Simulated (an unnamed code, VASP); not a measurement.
# Two plane-wave programs on ZrBiS3

```
Zr Bi S
1.0
     3.60466    2.08115    5.10039
    -3.60466    2.08115    5.10039
     0.00000   -4.16231    5.10039
Zr Bi S
2 2 6
Direct
  0.00000 0.00000 0.00000
  0.50000 0.50000 0.50000
  0.25000 0.25000 0.25000
  0.75000 0.75000 0.75000
  0.63674 0.86326 0.25000
  0.25000 0.63674 0.86326
  0.86326 0.25000 0.63674
  0.36326 0.13674 0.75000
  0.75000 0.36326 0.13674
  0.13674 0.75000 0.36326
```

Alike in both runs: functional PBE; k mesh 6 × 6 × 6; occupations gaussian, width 0.1 eV; no spin polarisation.

The unnamed code relaxed the structure, and its values are those at the end. VASP's run is a single point on that final structure, the one shown.

```csv
,VASP,unnamed code
version,VASP 6.6.1,unnamed code
potentials or method,"VASP PAW PBE potentials, release 64 (Zr_sv, Bi_d, S)","scalar-relativistic, plane waves, PAW"
plane-wave cutoff (eV),500,420
valence electrons in the cell,90,90
```

```csv
,VASP,unnamed code,unnamed code less VASP
gap on the k mesh at the Fermi level (eV),none,none,-
pressure (GPa),0.0,0.0,+0.04
```

A gap of «none» marks a metal or a gap that the smearing closes.

Spin-orbit coupling is off throughout.

Cost of the runs:

- unnamed code: 73 s of wall time on 1 thread of a virtual AMD Turin (Zen 5), started by `dft run input.yaml --threads 1 --pin off --max-ram 2560MiB --backend cpu --events-out ev --progress --plain --runs-dir out`.

Each run was timed once on a host shared with other jobs, which can slow it. The unnamed code's time covers its whole relaxation, of 4 steps. The unnamed code was a development build.
